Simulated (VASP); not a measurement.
Input of a VASP 6.6.1 run:

INCAR

```
SYSTEM = HfTe2H
PREC     = Accurate       ! precision mode
ENCUT    = 400            ! plane-wave cutoff, eV
EDIFF    = 1E-6           ! SCF threshold, eV
ISMEAR   = 0              ! smearing method
SIGMA    = 0.05           ! smearing width, eV
LREAL    = .False.        ! projectors in reciprocal space
LASPH    = .True.         ! aspherical terms in the spheres
NELM     = 200            ! most SCF steps
ALGO     = Normal         ! electronic algorithm
ISIF     = 2              ! what is computed and relaxed
LWAVE    = .False.        ! write WAVECAR
LCHARG   = .False.        ! write CHGCAR
ISPIN    = 2              ! spin polarisation
MAGMOM   = 0 0 0 1        ! initial moments
LORBIT   = 11             ! projections on sites
LMAXMIX  = 4              ! l up to which the mixer works
LDIPOL   = .True.       
IDIPOL   = 3            
DIPOL    = 0.5 0.5 0.332
GGA      = PE             ! functional
IVDW     = 12             ! dispersion correction
NBANDS   = 24             ! bands
GGA_COMPAT= .False.      
NELMDL   = -8
```

The input KPOINTS:

```
regular mesh
0
Gamma
  9 9 1
  0 0 0
```

POSCAR

```
HfTe2H
1.0
    3.8655174098      0.0000000000      0.0000000000
   -1.9327587049      3.3476362757      0.0000000000
    0.0000000000      0.0000000000     20.7091257610
Hf Te H
1 2 1
Direct
    0.0000000000      0.0000000000      0.2827044921
    0.3333333333      0.6666666667      0.3722574217
    0.3333333333      0.6666666667      0.1931515626
    0.3333333333      0.6666666667      0.4784907811
```

Potentials or basis: VASP PAW PBE potentials, release 64 (Hf_pv, Te, H).

Launch:

```bash
$ cat potpaw_PBE.64/Hf_pv/POTCAR potpaw_PBE.64/Te/POTCAR potpaw_PBE.64/H/POTCAR > POTCAR
$ mpirun -np 1 vasp_std > vasp.out
```

Predict the dispersion energy per atom.

-0.246 eV.

Estimate the site moments.

Hf +0.18; Te +0.01, +0.06; H +0.08 μB.

Estimate the largest force.

1.713 eV/Å.

Forces in eV/Å, atoms in the order of the input:
```
Hf   0.000  0.000  0.400
Te   0.000  0.000  0.925
Te   0.000  0.000  0.388
H    0.000  0.000 -1.713
```

Cost: the PBE+D3(BJ) single point behind this (4 atoms in its input) took 5 min on one MPI rank of Intel Xeon 6975P-C. The host was shared with other jobs.
